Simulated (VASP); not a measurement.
Here is a VASP 6.6.1 calculation.

INCAR

```
SYSTEM = Sb
ALGO     = Normal         ! electronic algorithm
EDIFF    = 1E-6           ! SCF threshold, eV
ENCUT    = 500            ! plane-wave cutoff, eV
GGA      = PE             ! functional
GGA_COMPAT= .FALSE.      
ISIF     = 2              ! what is computed and relaxed
ISMEAR   = 0              ! smearing method
LASPH    = .TRUE.         ! aspherical terms in the spheres
LCHARG   = .FALSE.        ! write CHGCAR
LREAL    = .FALSE.        ! projectors in reciprocal space
LWAVE    = .FALSE.        ! write WAVECAR
NBANDS   = 12             ! bands
NELM     = 120            ! most SCF steps
PREC     = Accurate       ! precision mode
SIGMA    = 0.05           ! smearing width, eV
```

Contents of KPOINTS:

```
k-points
0
G
  14 14 8
  0 0 0
```

File POSCAR:

```
Sb
1.0
    3.3740248763      0.0000000000      0.0000000000
   -1.6870124382      2.9219912559      0.0000000000
    0.0000000000      0.0000000000      5.5697777137
Sb
2
Direct
    0.3333333333      0.6666666667      0.2500000000
    0.6666666667      0.3333333333      0.7500000000
```

Potentials or basis: VASP PAW PBE potentials, release 64 (Sb).

Run with:

```sh
$ cat potpaw_PBE.64/Sb/POTCAR > POTCAR
$ mpirun -np 1 vasp_std > vasp.out
```

(1) Predict the pressure.

(2) What does it give for the band gap on the k mesh?

Results:

(1) -0.1 GPa.

(2) zero (bands 5 and 6 overlap by 7.26 eV).

Caveat: spin-orbit coupling is left out, which moves the levels of the heavy elements.

The PBE single point behind this (2 atoms in its input) took 68 s (wall time) on one MPI rank of Intel Xeon (Emerald Rapids). The host was shared with other jobs, which can slow a run.
